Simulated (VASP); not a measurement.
# TiPt14 in VASP: single point with r2SCAN

Aim: the single point of TiPt14 with r2SCAN.

All numbers are computed with VASP 6.6.1; they aren't measurements. Logs are shortened: lines on timing, memory, paths and dates and some standing lists are left out, and cuts for length are marked.

## (1) The cell of the first run

The cell holds a slab with vacuum, 15 atoms: a = 4.825 Å, b = 4.825 Å, c = 21.099 Å, α = 90.00°, β = 90.00°, γ = 120.00°.

## (2) Single point, r2SCAN

POSCAR

```
TiPt14
1.0
    4.1789337114      2.4127085032      0.0000000000
   -4.1789337114      2.4127085032      0.0000000000
    0.0000000000      0.0000000000     21.0989416500
Pt Ti
14 1
Direct
    0.0000000000      0.0000000000      0.2834533424
    0.3333333333      0.6666666667      0.2846952056
    0.6666666667      0.3333333333      0.2846952056
    0.3314391220      1.0000000000      0.3936380474
    0.6685608780      0.6685608780      0.3936380474
    1.0000000000      0.3314391220      0.3936380474
    0.6742426858      1.0000000000      0.5025049698
    1.0000000000      0.6742426858      0.5025049698
    0.3257573142      0.3257573142      0.5025049698
    0.3333333333      0.6666666667      0.6056979407
    0.6666666667      0.3333333333      0.6056979407
    0.3283949050      1.0000000000      0.7124748101
    0.6716050950      0.6716050950      0.7124748101
    0.0000000000      0.3283949050      0.7124748101
    1.0000000000      1.0000000000      0.6098854466
```

INCAR.step1

```
SYSTEM = TiPt14
ALGO = Normal
DIPOL = 0.5 0.5 0.500
EDIFF = 1E-5
ENCUT = 440
GGA = PE
GGA_COMPAT = .FALSE.
IDIPOL = 3
ISMEAR = 1
LASPH = .TRUE.
LCHARG = .FALSE.
LDIPOL = .TRUE.
LREAL = .FALSE.
LWAVE = .TRUE.
NBANDS = 89
NELM = 120
NELMDL = -8
PREC = Accurate
SIGMA = 0.1
```

INCAR.step2

```
SYSTEM = TiPt14
ALGO = Normal
DIPOL = 0.5 0.5 0.500
EDIFF = 1E-6
ENCUT = 440
GGA_COMPAT = .FALSE.
IDIPOL = 3
ISIF = 2
ISMEAR = 1
ISTART = 1
LASPH = .TRUE.
LCHARG = .FALSE.
LDIPOL = .TRUE.
LMIXTAU = .TRUE.
LREAL = .FALSE.
LWAVE = .FALSE.
METAGGA = R2SCAN
NBANDS = 89
NELM = 120
PREC = Accurate
SIGMA = 0.1
```

KPOINTS

```
k-points
0
G
  6 6 1
  0 0 0
```

Potentials or basis: VASP PAW PBE potentials, release 64 (Pt, Ti_sv).

Started as:

```bash
> cat potpaw_PBE.64/Pt/POTCAR potpaw_PBE.64/Ti_sv/POTCAR > POTCAR
> cp INCAR.step1 INCAR
> mpirun -np 1 vasp_std > vasp.out
> cp INCAR.step2 INCAR
> mpirun -np 1 vasp_std > vasp.out
```

OUTCAR:

```text
SYSTEM = TiPt14
   EDIFF = 1E-6
   ENCUT = 440
   ISIF = 2
   ISMEAR = 1
   ISTART = 1
   LASPH = .TRUE.
   LREAL = .FALSE.
   METAGGA = R2SCAN
   NELM = 120
   PREC = Accurate

 ion  position               nearest neighbor table
   1  0.000  0.000  0.283-   2 2.79   3 2.79   3 2.79   2 2.79   3 2.79   2 2.79   5 2.82   4 2.82
                             6 2.82
   2  0.333  0.667  0.285-   3 2.79   3 2.79   3 2.79   1 2.79   1 2.79   1 2.79   4 2.81   6 2.81
                             5 2.81
   3  0.667  0.333  0.285-   2 2.79   2 2.79   2 2.79   1 2.79   1 2.79   1 2.79   6 2.81   4 2.81
                             5 2.81
   4  0.331  0.000  0.394-   5 2.77   6 2.77   8 2.79   9 2.79   5 2.79   6 2.79   6 2.79   5 2.79
                             2 2.81   3 2.81   1 2.82   7 2.83
   5  0.669  0.669  0.394-   4 2.77   6 2.77   7 2.79   8 2.79   4 2.79   6 2.79   4 2.79   6 2.79
                             2 2.81   3 2.81   1 2.82   9 2.83
   6  0.000  0.331  0.394-   5 2.77   4 2.77   7 2.79   9 2.79   5 2.79   4 2.79   4 2.79   5 2.79
                             3 2.81   2 2.81   1 2.82   8 2.83
   7  0.674  0.000  0.503-  11 2.72  10 2.72   9 2.72   8 2.72  15 2.76   6 2.79   5 2.79   9 2.82
                             8 2.82   8 2.82   9 2.82   4 2.83
   8  0.000  0.674  0.503-  10 2.72  11 2.72   9 2.72   7 2.72  15 2.76   4 2.79   5 2.79   9 2.82
                             7 2.82   7 2.82   9 2.82   6 2.83
   9  0.326  0.326  0.503-  10 2.72  11 2.72   8 2.72   7 2.72  15 2.76   6 2.79   4 2.79   7 2.82
                             8 2.82   8 2.82   7 2.82   5 2.83
  10  0.333  0.667  0.606-   8 2.72   7 2.72   9 2.72  12 2.78  14 2.78  13 2.78  11 2.79  11 2.79
                            11 2.79  15 2.79  15 2.79  15 2.79
  11  0.667  0.333  0.606-   7 2.72   8 2.72   9 2.72  14 2.78  12 2.78  13 2.78  10 2.79  10 2.79
                            10 2.79  15 2.79  15 2.79  15 2.79
  12  0.328  0.000  0.712-  15 2.68  13 2.74  14 2.74  10 2.78  11 2.78  13 2.81  14 2.81  14 2.81
                            13 2.81
  13  0.672  0.672  0.712-  15 2.68  14 2.74  12 2.74  11 2.78  10 2.78  12 2.81  14 2.81  14 2.81
                            12 2.81
  14  0.000  0.328  0.712-  15 2.68  13 2.74  12 2.74  11 2.78  10 2.78  13 2.81  12 2.81  12 2.81
                            13 2.81
  15  0.000  0.000  0.610-  13 2.68  12 2.68  14 2.68   9 2.76   7 2.76   8 2.76  11 2.79  10 2.79
                            11 2.79  10 2.79  11 2.79  10 2.79

  LATTYP: Found a hexagonal cell.
 ALAT       =     4.8254170064
 C/A-ratio  =     4.3724597526

  Lattice vectors:

 A1 = (   4.1789337114,   2.4127085032,   0.0000000000)
 A2 = (  -4.1789337114,   2.4127085032,   0.0000000000)
 A3 = (   0.0000000000,   0.0000000000,  21.0989416500)

Analysis of symmetry for initial positions (statically):
=====================================================================
 Subroutine PRICEL returns:
 Original cell was already a primitive cell.

 Routine SETGRP: Setting up the symmetry group for a
 hexagonal supercell.

 Subroutine GETGRP returns: Found  6 space group operations
 (whereof  6 operations were pure point group operations)
 out of a pool of 24 trial point group operations.

The static configuration has the point symmetry C_3v.

Analysis of symmetry for dynamics (positions and initial velocities):
=====================================================================
 Subroutine PRICEL returns:
 Original cell was already a primitive cell.

 Routine SETGRP: Setting up the symmetry group for a
 hexagonal supercell.

 Subroutine GETGRP returns: Found  6 space group operations
 (whereof  6 operations were pure point group operations)
 out of a pool of 24 trial point group operations.

The dynamic configuration has the point symmetry C_3v.

 Subroutine INISYM returns: Found  6 space group operations
 (whereof  6 operations are pure point group operations),
 and found     1 'primitive' translations

----------------------------------------------------------------------------------------

                                     Primitive cell

  volume of cell :     425.4622

  direct lattice vectors                    reciprocal lattice vectors
     4.178933711  2.412708503  0.000000000     0.119647746  0.207235975  0.000000000
    -4.178933711  2.412708503  0.000000000    -0.119647746  0.207235975  0.000000000
     0.000000000  0.000000000 21.098941650     0.000000000  0.000000000  0.047395742

  length of vectors
     4.825417006  4.825417006 21.098941650     0.239295492  0.239295492  0.047395742

  position of ions in fractional coordinates (direct lattice)
     0.000000000  0.000000000  0.283453342
     0.333333333  0.666666667  0.284695206
     0.666666667  0.333333333  0.284695206
     0.331439122  1.000000000  0.393638047
     0.668560878  0.668560878  0.393638047
     1.000000000  0.331439122  0.393638047
     0.674242686  1.000000000  0.502504970
     1.000000000  0.674242686  0.502504970
     0.325757314  0.325757314  0.502504970
     0.333333333  0.666666667  0.605697941
[... 28 lines left out ...]
Automatic generation of k-mesh.
 Grid dimensions read from file:
 generate k-points for:    6    6    1

 Generating k-lattice:

  Cartesian coordinates                     Fractional coordinates (reciprocal lattice)
     0.019941291  0.034539329  0.000000000     0.166666667  0.000000000  0.000000000
    -0.019941291  0.034539329  0.000000000     0.000000000  0.166666667  0.000000000
     0.000000000  0.000000000  0.047395742     0.000000000  0.000000000  1.000000000

  Length of vectors
     0.039882582  0.039882582  0.047395742

  Shift w.r.t. Gamma in fractional coordinates (k-lattice)
     0.000000000  0.000000000  0.000000000

 Subroutine IBZKPT returns following result:
 ===========================================

 Found      7 irreducible k-points:

 Following reciprocal coordinates:
            Coordinates               Weight
  0.000000  0.000000  0.000000      1.000000
  0.166667  0.000000  0.000000      6.000000
  0.333333 -0.000000  0.000000      6.000000
  0.500000  0.000000  0.000000      3.000000
  0.166667  0.166667  0.000000      6.000000
  0.333333  0.166667  0.000000     12.000000
  0.333333  0.333333  0.000000      2.000000
   k-points           NKPTS =      7   k-points in BZ     NKDIM =      7   number of bands    NBANDS=     89
   number of dos      NEDOS =    301   number of ions     NIONS =     15
   total plane-waves  NPLWV = 186624
   dimension x,y,z NGX =    36 NGY =   36 NGZ =  144
   dimension x,y,z NGXF=    72 NGYF=   72 NGZF=  288
   ions per type =              14   1
   NGX,Y,Z   is equivalent  to a cutoff of  12.40, 12.40, 11.35 a.u.
   NGXF,Y,Z  is equivalent  to a cutoff of  24.81, 24.81, 22.69 a.u.
 SYSTEM =  TiPt14
   PREC   = accura    normal or accurate (medium, high low for compatibility)
   ISTART =      1    job   : 0-new  1-cont  2-samecut
   ICHARG =      0    charge: 1-file 2-atom 10-const
   ISPIN  =      1    spin polarized calculation?
   LNONCOLLINEAR =      F non collinear calculations
   LSORBIT =      F    spin-orbit coupling
   LASPH  =      T    aspherical Exc in radial PAW
   ENCUT  =  440.0 eV  32.34 Ry    5.69 a.u.   8.25  8.25 36.09*2*pi/ulx,y,z
   NELM   =    120;   NELMIN=  2; NELMDL=  0     # of ELM steps
   EDIFF  = 0.1E-05   stopping-criterion for ELM
   LREAL  =      F    real-space projection
   EDIFFG = 0.1E-04   stopping-criterion for IOM
   NSW    =      0    number of steps for IOM
   IBRION =     -1    ionic relax: 0-MD 1-quasi-New 2-CG
   NFREE  =      0    steps in history (QN), initial steepest desc. (CG)
   ISIF   =      2    stress and relaxation
   ISYM   =      2    0-nonsym 1-usesym 2-fastsym
   POTIM  = 0.5000    time-step for ionic-motion
   TEBEG  =    0.0;   TEEND  =   0.0 temperature during run
   PSTRESS=    0.0 pullay stress
   NELECT =     152.0000    total number of electrons
   NUPDOWN=      -1.0000    fix difference up-down
   EMIN   =  10.00;   EMAX   =-10.00  energy-range for DOS
   EFERMI =   0.00;   METHOD = LEGACY
   ISMEAR =     1;   SIGMA  =   0.10  broadening in eV -4-tet -1-fermi 0-gaus
   EFERMI_NEDOS =   21; number of points for ismear=-14 and -15
   IALGO  =     38    algorithm
   IMIX   =      4    mixing-type and parameters
     AMIX     =   0.40;   BMIX     =  1.00
     AMIX_MAG =   1.60;   BMIX_MAG =  1.00
  volume/ion in A,a.u.               =      28.36       191.41
  Fermi-wavevector in a.u.,A,eV,Ry     =   1.161633  2.195168 18.359589  1.349392
  Thomas-Fermi vector in A             =   2.298203
   LORBIT       =      0    0 simple, 1 ext, 2 COOP (PROOUT), +10 PAW based schemes
   METAGGA = R2SCAN    functional components
   LHFCALC =     F    Hartree Fock is set to
   AEXX    =    0.0000 exact exchange contribution
   IVDW    =     0    specifies the selected vdW correction
   LEPSILON=     F    determine dielectric tensor
   LRPA    =     F    only Hartree local field effects (RPA)
 non-spin polarized calculation
 Methfessel and Paxton  Order N= 1 SIGMA  =   0.10
  energy-cutoff  :      440.00
  volume of cell :      425.46
 maximum number of plane-waves:      8950
 NGX is ok and might be reduce to    36

 dipolmoment           0.000000      0.000000      0.025151 electrons x Angstroem

 number of electron     151.9999985 magnetization

 dipolmoment           0.000000      0.000000     -0.043232 electrons x Angstroem

 Free energy of the ion-electron system (eV)
  ---------------------------------------------------
  ext. energy  EPLUGINS =         0.00000000
  ---------------------------------------------------
  free energy    TOTEN  =      -734.06693894 eV

  energy without entropy =     -734.06999373  energy(sigma->0) =     -734.06795720

 E-fermi :   3.1499     XC(G=0):  -8.5124

 val. band max:        3.1429445947   @ k =   0.1667   0.0000   0.0000
 cond. band min:       3.1527623773   @ k =   0.3333   0.1667   0.0000
 fundamental gap:      0.0098177825
 Fermi energy:         3.1498610267

 k-point     1 :       0.0000    0.0000    0.0000
  band No.  band energies     occupation
      1     -56.8980      2.00000
      2     -32.0931      2.00000
      3     -32.0931      2.00000
      4     -32.0768      2.00000
      5      -6.6984      2.00000
      6      -5.5876      2.00000
[... 626 lines left out ...]
     87       4.8133     -0.00000
     88       4.8133     -0.00000
 [bands above 88 left out]

------------------------ aborting loop because EDIFF is reached ----------------------------------------

 vacuum level on the upper side and lower side of the slab       (xc-potential included)        -0.249         0.142

  FORCE on cell =-STRESS in cart. coord.  units (eV):
  Direction    XX          YY          ZZ          XY          YZ          ZX
  --------------------------------------------------------------------------------------
  -------------------------------------------------------------------------------------
  Total      -11.5477002    -11.5477002      0.6039269      0.0000000      0.0000000      0.0000000
  in kB      -43.4855612    -43.4855612      2.2742278      0.0000000      0.0000000      0.0000000
  external PRESSURE =     -28.2322982 kB  Pullay stress =       0.0000000 kB

 VOLUME and BASIS-vectors are now :
 -----------------------------------------------------------------------------
  energy-cutoff  :      440.00
  volume of cell :      425.46
      direct lattice vectors                 reciprocal lattice vectors
     4.178933711  2.412708503  0.000000000     0.119647746  0.207235975  0.000000000
    -4.178933711  2.412708503  0.000000000    -0.119647746  0.207235975  0.000000000
     0.000000000  0.000000000 21.098941650     0.000000000  0.000000000  0.047395742

 POSITION                                       TOTAL-FORCE (eV/Angst)
 -----------------------------------------------------------------------------------
      0.00000      0.00000      5.98057        -0.000000      0.000000     -0.051907
     -1.39298      2.41271      6.00677        -0.000000      0.000000     -0.030814
      1.39298      2.41271      6.00677        -0.000000      0.000000     -0.030814
      1.38506      0.79967      8.30535        -0.003028     -0.001748      0.045383
      0.00000      3.22609      8.30535        -0.000000      0.003497      0.045383
     -1.38506      0.79967      8.30535         0.003028     -0.001748      0.045383
      2.81762      1.62675     10.60232        -0.022185     -0.012809     -0.048205
     -2.81762      1.62675     10.60232         0.022185     -0.012809     -0.048205
      0.00000      1.57191     10.60232        -0.000000      0.025617     -0.048205
     -1.39298      2.41271     12.77959        -0.000000      0.000000      0.037768
      1.39298      2.41271     12.77959        -0.000000      0.000000      0.037768
      1.37234      0.79232     15.03246        -0.014218     -0.008209      0.024795
      0.00000      3.24077     15.03246        -0.000000      0.016418      0.024795
     -1.37234      0.79232     15.03246         0.014218     -0.008209      0.024795
      0.00000      0.00000     12.86794        -0.000000      0.000000     -0.027917
 -----------------------------------------------------------------------------------
    total drift:                                0.000000      0.000000     -0.000644

  FREE ENERGIE OF THE ION-ELECTRON SYSTEM (eV)
  ---------------------------------------------------
  free  energy   TOTEN  =      -734.0669389394 eV

  energy  without entropy=     -734.0699937291  energy(sigma->0) =     -734.06795720

 vacuum level on the upper side and lower side of the slab         8.550         8.949
```

It took 73 min on 1 thread of Oxide Virtual Turin-like, shared host; peak memory 0.52 GiB.

Results:

| Property | Result |
| --- | --- |
| Free energy | -734.0669 eV |
| Largest force | 0.055 eV/Å |
| Band gap on the k mesh | zero (bands 76 and 77 overlap by 0.40 eV) |

Forces in eV/Å, atoms in the order of the input:
```
Pt   0.000  0.000 -0.052
Pt   0.000  0.000 -0.031
Pt   0.000  0.000 -0.031
Pt  -0.003 -0.002  0.045
Pt   0.000  0.003  0.045
Pt   0.003 -0.002  0.045
Pt  -0.022 -0.013 -0.048
Pt   0.022 -0.013 -0.048
Pt   0.000  0.026 -0.048
Pt   0.000  0.000  0.038
Pt   0.000  0.000  0.038
Pt  -0.014 -0.008  0.025
Pt   0.000  0.016  0.025
Pt   0.014 -0.008  0.025
Ti   0.000  0.000 -0.028
```

Levels at points of the mesh, in eV from the Fermi level:
```csv
k point,band 73,band 74,band 75,band 76,band 77,band 78,band 79,band 80
"(0.00, 0.00, 0.00)",-0.40,-0.23,-0.23,-0.18,-0.10,-0.10,-0.08,0.47
"(0.50, 0.00, 0.00)",-0.34,-0.15,-0.06,0.08,0.10,0.29,0.29,0.40
```

Caveat: the PAW data sets were made with another functional, which shifts forces and pressure a little; spin-orbit coupling is left out, which moves the levels of the heavy elements.
